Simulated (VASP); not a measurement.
# Ag in VASP: further runs, part 3 of 3

VASP 6.6.1. The steps go on from the part before.

## Step 5: Single point, r2SCAN (strain -0.015 along x and y, -0.030 along z)

File POSCAR:

```
Ag
1.0
    0.0000000000      2.0124535000      1.9818070000
    2.0124535000      0.0000000000      1.9818070000
    2.0124535000      2.0124535000      0.0000000000
Ag
1
Direct
    0.0000000000      0.0000000000      0.0000000000
```

File INCAR.step1:

```
PREC = Accurate ; ENCUT = 520
ISMEAR = 0 ; SIGMA = 0.15
LREAL = False ; LASPH = True
NELM = 60 ; NBANDS = 12
GGA = PE ; ALGO = Normal
EDIFF = 1E-4 ; LWAVE = True
LCHARG = False
```

File INCAR.step2:

```
PREC = Accurate ; ENCUT = 520
EDIFF = 1E-7 ; ISMEAR = 0
SIGMA = 0.15 ; LREAL = False
LASPH = True ; NELM = 60
ALGO = Normal ; ISIF = 2
LWAVE = False ; LCHARG = False
METAGGA = R2SCAN ; LMIXTAU = True
NBANDS = 12 ; ISTART = 1
```

File KPOINTS:

```
regular mesh
0
Gamma
  20 20 20
```

Potentials or basis: VASP PAW PBE potentials, release 64 (Ag).

On the command line:

```console
$ cat potpaw_PBE.64/Ag/POTCAR > POTCAR
$ cp INCAR.step1 INCAR
$ mpirun -np 1 vasp_std > vasp.out
$ cp INCAR.step2 INCAR
$ mpirun -np 1 vasp_std > vasp.out
```

OUTCAR:

```text
PREC = Accurate
   ENCUT = 520
   EDIFF = 1E-7
   ISMEAR = 0
   LREAL = False
   LASPH = True
   NELM = 60
   ISIF = 2
   METAGGA = R2SCAN
   ISTART = 1

 ion  position               nearest neighbor table
   1  0.000  0.000  0.000-

  LATTYP: Found a body centered tetragonal cell.
 ALAT       =     2.8460390333
 C/A-ratio  =     1.3926773152

  Lattice vectors:

 A1 = (   0.0000000000,  -2.0124535000,  -1.9818070000)
 A2 = (   0.0000000000,   2.0124535000,  -1.9818070000)
 A3 = (   2.0124535000,   0.0000000000,   1.9818070000)

Analysis of symmetry for initial positions (statically):
=====================================================================
 Subroutine PRICEL returns:
 Original cell was already a primitive cell.

 Routine SETGRP: Setting up the symmetry group for a
 body centered tetragonal supercell.

 Subroutine GETGRP returns: Found 16 space group operations
 (whereof 16 operations were pure point group operations)
 out of a pool of 16 trial point group operations.

The static configuration has the point symmetry D_4h.

Analysis of symmetry for dynamics (positions and initial velocities):
=====================================================================
 Subroutine PRICEL returns:
 Original cell was already a primitive cell.

 Routine SETGRP: Setting up the symmetry group for a
 body centered tetragonal supercell.

 Subroutine GETGRP returns: Found 16 space group operations
 (whereof 16 operations were pure point group operations)
 out of a pool of 16 trial point group operations.

The dynamic configuration has the point symmetry D_4h.

 Subroutine INISYM returns: Found 16 space group operations
 (whereof 16 operations are pure point group operations),
 and found     1 'primitive' translations

----------------------------------------------------------------------------------------

                                     Primitive cell

  volume of cell :      16.0525

  direct lattice vectors                    reciprocal lattice vectors
     0.000000000  2.012453500  1.981807000    -0.248452946  0.248452946  0.252295001
     2.012453500  0.000000000  1.981807000     0.248452946 -0.248452946  0.252295001
     2.012453500  2.012453500  0.000000000     0.248452946  0.248452946 -0.252295001

  length of vectors
     2.824451818  2.824451818  2.846039033     0.432562712  0.432562712  0.432562712

  position of ions in fractional coordinates (direct lattice)
     0.000000000  0.000000000  0.000000000

  ion indices of the primitive-cell ions
   primitive index   ion index
                 1           1

----------------------------------------------------------------------------------------

 KPOINTS: regular mesh

Automatic generation of k-mesh.
 Grid dimensions read from file:
 generate k-points for:   20   20   20

 Generating k-lattice:

  Cartesian coordinates                     Fractional coordinates (reciprocal lattice)
    -0.012422647  0.012422647  0.012614750     0.050000000  0.000000000  0.000000000
     0.012422647 -0.012422647  0.012614750     0.000000000  0.050000000  0.000000000
     0.012422647  0.012422647 -0.012614750    -0.000000000 -0.000000000  0.050000000

  Length of vectors
     0.021628136  0.021628136  0.021628136

  Shift w.r.t. Gamma in fractional coordinates (k-lattice)
     0.000000000  0.000000000  0.000000000

 Subroutine IBZKPT returns following result:
 ===========================================

 Found    641 irreducible k-points:

 Following reciprocal coordinates:
            Coordinates               Weight
  0.000000  0.000000  0.000000      1.000000
  0.050000 -0.000000  0.000000      8.000000
  0.100000  0.000000  0.000000      8.000000
  0.150000 -0.000000  0.000000      8.000000
  0.200000  0.000000  0.000000      8.000000
  0.250000 -0.000000  0.000000      8.000000
[... 16 lines left out ...]
 -0.400000  0.050000  0.000000      8.000000
 -0.350000  0.050000  0.000000      8.000000
 [... further k-points ...]
   k-points           NKPTS =    641   k-points in BZ     NKDIM =    641   number of bands    NBANDS=     12
   number of dos      NEDOS =    301   number of ions     NIONS =      1
   total plane-waves  NPLWV =  13824
   dimension x,y,z NGX =    24 NGY =   24 NGZ =   24
   dimension x,y,z NGXF=    48 NGYF=   48 NGZF=   48
   ions per type =               1
   NGX,Y,Z   is equivalent  to a cutoff of  14.13, 14.13, 14.02 a.u.
   NGXF,Y,Z  is equivalent  to a cutoff of  28.25, 28.25, 28.04 a.u.
 SYSTEM =  unknown system
   PREC   = accura    normal or accurate (medium, high low for compatibility)
   ISTART =      1    job   : 0-new  1-cont  2-samecut
   ICHARG =      0    charge: 1-file 2-atom 10-const
   ISPIN  =      1    spin polarized calculation?
   LNONCOLLINEAR =      F non collinear calculations
   LSORBIT =      F    spin-orbit coupling
   LASPH  =      T    aspherical Exc in radial PAW
   ENCUT  =  520.0 eV  38.22 Ry    6.18 a.u.   5.25  5.25  5.29*2*pi/ulx,y,z
   NELM   =     60;   NELMIN=  2; NELMDL=  0     # of ELM steps
   EDIFF  = 0.1E-06   stopping-criterion for ELM
   LREAL  =      F    real-space projection
   EDIFFG = 0.1E-05   stopping-criterion for IOM
   NSW    =      0    number of steps for IOM
   IBRION =     -1    ionic relax: 0-MD 1-quasi-New 2-CG
   NFREE  =      0    steps in history (QN), initial steepest desc. (CG)
   ISIF   =      2    stress and relaxation
   ISYM   =      2    0-nonsym 1-usesym 2-fastsym
   POTIM  = 0.5000    time-step for ionic-motion
   TEBEG  =    0.0;   TEEND  =   0.0 temperature during run
   PSTRESS=    0.0 pullay stress
   NELECT =      11.0000    total number of electrons
   NUPDOWN=      -1.0000    fix difference up-down
   EMIN   =  10.00;   EMAX   =-10.00  energy-range for DOS
   EFERMI =   0.00;   METHOD = LEGACY
   ISMEAR =     0;   SIGMA  =   0.15  broadening in eV -4-tet -1-fermi 0-gaus
   EFERMI_NEDOS =   21; number of points for ismear=-14 and -15
   IALGO  =     38    algorithm
   IMIX   =      4    mixing-type and parameters
     AMIX     =   0.40;   BMIX     =  1.00
     AMIX_MAG =   1.60;   BMIX_MAG =  1.00
  volume/ion in A,a.u.               =      16.05       108.33
  Fermi-wavevector in a.u.,A,eV,Ry     =   1.443305  2.727450 28.342685  2.083129
  Thomas-Fermi vector in A             =   2.561727
   LORBIT       =      0    0 simple, 1 ext, 2 COOP (PROOUT), +10 PAW based schemes
   METAGGA = R2SCAN    functional components
   LHFCALC =     F    Hartree Fock is set to
   AEXX    =    0.0000 exact exchange contribution
   IVDW    =     0    specifies the selected vdW correction
   LEPSILON=     F    determine dielectric tensor
   LRPA    =     F    only Hartree local field effects (RPA)
 non-spin polarized calculation
 Gauss-broadening in eV      SIGMA  =   0.15
  energy-cutoff  :      520.00
  volume of cell :       16.05
 maximum number of plane-waves:       448
 NGX is ok and might be reduce to    24

 number of electron      11.0000002 magnetization

 Free energy of the ion-electron system (eV)
  ---------------------------------------------------
  ext. energy  EPLUGINS =         0.00000000
  ---------------------------------------------------
  free energy    TOTEN  =       -21.32538038 eV

  energy without entropy =      -21.32322852  energy(sigma->0) =      -21.32430445

 E-fermi :   9.3145     XC(G=0): -13.3953

 val. band max:        9.3120045988   @ k =  -0.2000   0.3000   0.2000
 cond. band min:       9.3178026835   @ k =   0.4500   0.4000   0.0500
 fundamental gap:      0.0057980848
 Fermi energy:         9.3144772563

 k-point     1 :       0.0000    0.0000    0.0000
  band No.  band energies     occupation
      1       0.8597      2.00000
      2       3.8866      2.00000
      3       3.8866      2.00000
      4       3.9928      2.00000
      5       5.0295      2.00000
      6       5.1408      2.00000
      7      26.0893      0.00000
      8      30.1138      0.00000
      9      30.1139      0.00000
     10      30.3696      0.00000
     11      35.3040      0.00000
     12      36.6607      0.00000
[... 331 lines left out ...]
 k-point    24 :      -0.3500    0.0500    0.0000
  band No.  band energies     occupation
      1       2.3315      2.00000
      2       3.9719      2.00000
      3       4.0235      2.00000
      4       5.4583      2.00000
      5       5.6023      2.00000
      6       6.7426      2.00000
      7      16.7843      0.00000
      8      25.7976      0.00000
      9      28.3214      0.00000
     10      29.8400      0.00000
     11      33.4681      0.00000
     12      33.9125      0.00000

 [... further k-points ...]

------------------------ aborting loop because EDIFF is reached ----------------------------------------

  FORCE on cell =-STRESS in cart. coord.  units (eV):
  Direction    XX          YY          ZZ          XY          YZ          ZX
  --------------------------------------------------------------------------------------
  -------------------------------------------------------------------------------------
  Total        0.9552689      0.9552689      1.0233558      0.0000000      0.0000000     -0.0000000
  in kB       95.3439581     95.3439581    102.1396051      0.0000000      0.0000000     -0.0000000
  external PRESSURE =      97.6091738 kB  Pullay stress =       0.0000000 kB

 VOLUME and BASIS-vectors are now :
 -----------------------------------------------------------------------------
  energy-cutoff  :      520.00
  volume of cell :       16.05
      direct lattice vectors                 reciprocal lattice vectors
     0.000000000  2.012453500  1.981807000    -0.248452946  0.248452946  0.252295001
     2.012453500  0.000000000  1.981807000     0.248452946 -0.248452946  0.252295001
     2.012453500  2.012453500  0.000000000     0.248452946  0.248452946 -0.252295001

 POSITION                                       TOTAL-FORCE (eV/Angst)
 -----------------------------------------------------------------------------------
      0.00000      0.00000      0.00000         0.000000     -0.000000      0.000000
 -----------------------------------------------------------------------------------
    total drift:                               -0.000000      0.000000      0.000000

  FREE ENERGIE OF THE ION-ELECTRON SYSTEM (eV)
  ---------------------------------------------------
  free  energy   TOTEN  =       -21.3253803778 eV

  energy  without entropy=      -21.3232285195  energy(sigma->0) =      -21.32430445
```

OUTCAR.step1:

```text
PREC = Accurate
   ENCUT = 520
   ISMEAR = 0
   LREAL = False
   LASPH = True
   NELM = 60
[... 576 lines left out ...]

 POSITION                                       TOTAL-FORCE (eV/Angst)
 -----------------------------------------------------------------------------------
      0.00000      0.00000      0.00000         0.000000      0.000000      0.000000
 -----------------------------------------------------------------------------------
    total drift:                               -0.000000      0.000000     -0.000000

  FREE ENERGIE OF THE ION-ELECTRON SYSTEM (eV)
  ---------------------------------------------------
  free  energy   TOTEN  =        -2.6570970459 eV

  energy  without entropy=       -2.6547169927  energy(sigma->0) =       -2.65590702
```

It took 8.4 min on 1 thread of Intel Xeon Platinum 8259CL at 2.50GHz (Skylake/Cascade Lake), shared host; peak memory 0.25 GiB.

Results:

```yaml
Free_energy: -21.3254 eV
Pressure: 9.8 GPa
Band_gap_on_the_k_mesh: zero (an odd number of electrons rules out a gap without spin polarisation)
```

Levels at points of the mesh, in eV from the Fermi level:
```tsv
k point	band 4	band 5	band 6	band 7	band 8	band 9
(0.00, 0.00, 0.00)	-5.32	-4.28	-4.17	16.77	20.80	20.80
(0.50, 0.00, 0.00)	-3.35	-3.30	-0.53	4.06	16.00	19.09
(0.50, 0.50, 0.00)	-3.07	-3.07	1.85	7.74	11.26	11.26
(0.50, 0.00, 0.50)	-3.12	-3.04	1.56	7.33	11.54	11.58
```

Caveat: the cell differs from its parent crystal (strain -0.015 along x and y, -0.030 along z); the cell stands under pressure; the PAW data sets were made with another functional, which shifts forces and pressure a little.

## Step 6: Single point, r2SCAN (strain -0.030 along x and y, +0.015 along z)

File POSCAR:

```
Ag
1.0
    0.0000000000      1.9818070000      2.0737465000
    1.9818070000      0.0000000000      2.0737465000
    1.9818070000      1.9818070000      0.0000000000
Ag
1
Direct
    0.0000000000      0.0000000000      0.0000000000
```

File INCAR.step1:

```
ALGO = Normal
EDIFF = 1E-4
ENCUT = 520
GGA = PE
ISMEAR = 0
LASPH = T
LCHARG = F
LREAL = F
LWAVE = T
NBANDS = 12
NELM = 100
PREC = Accurate
SIGMA = 0.15
```

File INCAR.step2:

```
ALGO = Normal
EDIFF = 1E-6
ENCUT = 520
ISIF = 2
ISMEAR = 0
ISTART = 1
LASPH = T
LCHARG = F
LMIXTAU = T
LREAL = F
LWAVE = F
METAGGA = R2SCAN
NBANDS = 12
NELM = 100
PREC = Accurate
SIGMA = 0.15
```

File KPOINTS:

```
k-points
0
Gamma
  20 20 20
```

Potentials or basis: VASP PAW PBE potentials, release 64 (Ag).

On the command line:

```console
$ cat potpaw_PBE.64/Ag/POTCAR > POTCAR
$ cp INCAR.step1 INCAR
$ mpirun -np 1 vasp_std > vasp.out
$ cp INCAR.step2 INCAR
$ mpirun -np 1 vasp_std > vasp.out
```

Run time: 6.5 min. Hardware: 1 thread of Intel Xeon Platinum 8259CL at 2.50GHz (Skylake/Cascade Lake), shared host; peak memory 0.24 GiB.

Results (log left out):

```yaml
Free_energy: -21.3350 eV
Pressure: 7.6 GPa
Band_gap_on_the_k_mesh: zero (an odd number of electrons rules out a gap without spin polarisation)
```

Stress tensor (GPa, compression positive):
```
8.43 0.00 0.00
0.00 8.43 0.00
0.00 0.00 5.99
```

Levels at points of the mesh, in eV from the Fermi level:
| k point | band 3 | band 4 | band 5 | band 6 | band 7 | band 8 | band 9 | band 10 |
| --- | --- | --- | --- | --- | --- | --- | --- | --- |
| (0.00, 0.00, 0.00) | -5.23 | -5.23 | -4.38 | -4.05 | 16.76 | 20.28 | 20.99 | 20.99 |
| (0.50, 0.00, 0.00) | -5.23 | -3.39 | -3.26 | -0.49 | 3.96 | 15.83 | 18.72 | 19.67 |
| (0.50, 0.50, 0.00) | -3.35 | -3.11 | -3.11 | 1.12 | 6.55 | 11.95 | 11.95 | 18.78 |
| (0.50, 0.00, 0.50) | -3.38 | -3.21 | -2.96 | 1.94 | 7.73 | 11.05 | 11.14 | 17.97 |

Caveat: the cell differs from its parent crystal (strain -0.030 along x and y, +0.015 along z); the cell stands under pressure; the PAW data sets were made with another functional, which shifts forces and pressure a little.

## Step 7: Overview

| cell | gap on the mesh (eV) | pressure (GPa) |
| --- | --- | --- |
| a = 2.976 Å, angles 60.0°, 1 atom | none | -6.3 |
| a = 2.824, b = 2.824, c = 2.803 Å, angles 60.3, 60.3, 59.5°, 1 atom | none | 12.3 |
| a = 2.846, b = 2.846, c = 2.803 Å, angles 60.5, 60.5, 59.0°, 1 atom | none | 9.8 |
| a = 2.824, b = 2.824, c = 2.846 Å, angles 59.7, 59.7, 60.5°, 1 atom | none | 9.8 |
| a = 2.868, b = 2.868, c = 2.803 Å, angles 60.8, 60.8, 58.5°, 1 atom | none | 7.6 |

Alike in all rows: task single point; level r2SCAN; potentials or basis VASP PAW PBE potentials, release 64 (Ag); no spin polarisation; k mesh 20 × 20 × 20; cutoff (eV) 520; smearing gaussian 0.15 eV.

Caveats: the PAW data sets were made with another functional, which shifts forces and pressure a little; the cell stands under pressure (at least some runs); the cell stands under tension (at least some runs).

Total energies depend on the potentials used, so only differences within one code and one set of settings carry meaning.

The gap in the log of VASP goes by the Fermi energy; the results here count the filled bands.